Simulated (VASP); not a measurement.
Wanted: the native input for a VASP 6.6.1 run.

```yaml
Task: single point
Functional: PBE
Potentials_or_basis: VASP PAW PBE potentials, release 64 (Be, H)
Cutoff: 520 eV
k_mesh: 4 × 4 × 3
Occupations: gaussian, width 0.15 eV
Spin: no spin polarisation
Dipole_correction: no
Further_INCAR_settings: ALGO = Normal; EDIFF = 1e-07; NBANDS = 13
```

The structure of BeH2 lies in POSCAR:

```
BeH2
1.0
    2.7142806004      0.0000000023      0.0000000000
   -1.3571403022      2.3506359518      0.0000000000
    0.0000000000      0.0000000000      5.4578775739
Be H
2 4
Direct
    0.0000000000      0.0000000000      0.6954284590
    0.0000000000      0.0000000000      0.3045715410
    0.5000000000      0.0000000000      0.0000000000
    0.0000000000      0.5000000000      0.0000000000
    0.5000000000      0.5000000000      0.0000000000
    0.0000000000      0.0000000000      0.0000000000
```

The input as run:

INCAR

```
SYSTEM = BeH2
ALGO = Normal
EDIFF = 1E-7
ENCUT = 520
GGA = PE
ISIF = 2
ISMEAR = 0
LASPH = .True.
LCHARG = .False.
LREAL = .False.
LWAVE = .False.
NBANDS = 13
NELM = 80
PREC = Accurate
SIGMA = 0.15
```

KPOINTS

```
k-points
0
Gamma
  4 4 3
  0 0 0
```

Potentials or basis: VASP PAW PBE potentials, release 64 (Be, H).

The run is started by

```bash
$ cat potpaw_PBE.64/Be/POTCAR potpaw_PBE.64/H/POTCAR > POTCAR
$ mpirun -np 1 vasp_std > vasp.out
```

It gave:

```
Pressure               : -0.6 GPa
Largest force          : 0.050 eV/Å
Band gap on the k mesh : zero (band 4 reaches 8.75 eV, above the bottom of band 5 at 3.09 eV)
```

Caveat: the k points lie up to 0.67 Å⁻¹ apart.

Run time: 2.8 s on 1 thread of Intel(R) Xeon(R) 6975P-C (Granite Rapids), on a shared host, peak memory 0.13 GiB.
